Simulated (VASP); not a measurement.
The system is MgI2.

```
Mg I
1.0
     4.15664    0.00000    0.00000
    -2.07832    3.59975    0.00000
     0.00000    0.00000    6.87561
Mg I
1 2
Cartesian
  0.0000 0.0000 0.0000
  0.0000 2.3998 1.6678
  2.0783 1.1999 5.2078
```

Base run:

- Program: VASP 6.6.1
- Functional: PBE
- Potentials or basis: VASP PAW PBE potentials, release 64 (Mg, I)
- Cutoff: 600 eV
- k mesh: 5 × 5 × 5
- Occupations: gaussian, width 0.01 eV
- Spin: no spin polarisation

Its results: band gap on the k mesh 3.58 eV (least direct gap 3.68 eV); pressure 1.1 GPa.

After a change of settings the same cell gave: band gap on the k mesh 3.45 eV (least direct gap 3.63 eV); pressure 3.8 GPa. Which change was it?
A. k mesh from 5 × 5 × 5 to 2 × 2 × 2
B. k mesh from 5 × 5 × 5 to 6 × 6 × 2
C. k mesh from 5 × 5 × 5 to 6 × 6 × 4; occupations from gaussian, width 0.01 eV to gaussian, width 0.2 eV

A.

Caveats: some runs use coarse meshes; spin-orbit coupling is left out, which moves the levels of the heavy elements; this functional lacks dispersion, which binds layers or chains, so the pressure and a relaxed spacing across them are unreliable.

Run times: 6 timed runs behind this (PBE single point; inputs of 3 atoms) took 18 to 70 s of wall time each (median 34 s), on one MPI rank of Intel Xeon (Emerald Rapids) or Intel Xeon 8481C. Launch command: `mpirun -np 1 vasp_std > vasp.out`. The hosts were shared, so the times are rough.
